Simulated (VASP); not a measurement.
A run of VASP 6.6.1:

The input INCAR:

```
ALGO = Normal ; EDIFF = 1E-6
ENCUT = 500 ; GGA = PE
GGA_COMPAT = F ; ISIF = 2
ISMEAR = 0 ; LASPH = T
LCHARG = T ; LELF = T
LREAL = F ; LVHAR = T
LWAVE = F ; NBANDS = 34
NELM = 120 ; PREC = Accurate
SIGMA = 0.15
```

KPOINTS

```
k-points
0
Gamma
  2 2 3
```

File POSCAR:

```
NbSnSe4
1.0
    4.5782780469     -4.5305739917      0.0000000000
    4.5782780469      4.5305739917      0.0000000000
    0.0000000000      0.0000000000      3.9089117270
Nb Sn Se
1 1 4
Direct
    0.5000000000      0.5000000000      0.5000000000
    0.0000000000      0.0000000000      0.0000000000
    0.6877041538      0.6877041538      0.0000000000
    0.7831960047      0.2168039953      0.5000000000
    0.2168039953      0.7831960047      0.5000000000
    0.3122958462      0.3122958462      0.0000000000
```

Potentials or basis: VASP PAW PBE potentials, release 64 (Nb_sv, Sn_d, Se).

Command:

```console
$ cat potpaw_PBE.64/Nb_sv/POTCAR potpaw_PBE.64/Sn_d/POTCAR potpaw_PBE.64/Se/POTCAR > POTCAR
$ mpirun -np 1 vasp_std > vasp.out
```

Hardware: 1 thread of Intel Xeon 6975P-C (shared host).

Estimate the wall time of this run.

It took 46 s on 1 thread of Intel Xeon 6975P-C, on a shared host, peak memory 0.25 GiB. Counts: scf iterations 15, k points 6.
